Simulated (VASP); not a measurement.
Crystal: Te3MoPt.

```
Te Mo Pt
1.0
     3.16428    1.82690    3.97064
    -3.16428    1.82690    3.97064
     0.00000   -3.65379    3.97064
Te Mo Pt
3 1 1
Direct
  0.50000 0.50000 0.00000
  0.00000 0.50000 0.50000
  0.50000 0.00000 0.50000
  0.50000 0.50000 0.50000
  0.00000 0.00000 0.00000
```

The cell was generated, and may not be a known phase.

| Property | Result |
| --- | --- |
| Program | VASP 6.6.1 |
| Task | relaxation of cell and atoms |
| Functional | PBE |
| Potentials or basis | VASP PAW PBE potentials, release 64 (Te, Mo_sv, Pt) |
| Cutoff | 600 eV |
| k mesh | 6 × 6 × 6 |
| Occupations | gaussian, width 0.1 eV |
| Spin | no spin polarisation |

At the start: pressure -0.6 GPa; volume 27.54 Å³/atom.

Question: Where does the relaxation end?

Answer: Over 5 steps the energy falls by 2.1 meV/atom and the volume is 27.31 Å³/atom (-0.9 %); space group R-3m (No. 166, to 0.1 Å) before and after.

The path:
```tsv
step	energy change (eV)	largest force (eV/Å)	pressure (GPa)	volume (Å³)
1	0.0000	0.0000	-0.59	137.72
2	-0.0049	0.0000	0.47	135.72
3	-0.0051	0.0000	0.30	136.03
4	-0.0087	0.0000	0.18	136.23
5	-0.0107	0.0000	0.00	136.53
```

Final structure:
```xyz
5
Lattice="3.1884 1.8408 3.8769 -3.1884 1.8408 3.8769 0.0000 -3.6817 3.8769" Properties=species:S:1:pos:R:3 pbc="T T T"
Te    0.0000    1.8408    3.8769
Te   -1.5942   -0.9204    3.8769
Te    1.5942   -0.9204    3.8769
Mo    0.0000    0.0000    5.8153
Pt    0.0000    0.0000    0.0000
```

Timing: the PBE cell relaxation behind this (5 atoms in its input) took 6.8 min on one MPI rank of Intel Xeon Platinum 8488C (Sapphire Rapids). The command was `mpirun -np 1 vasp_std > vasp.out`. The host was shared with other jobs, which can slow a run.
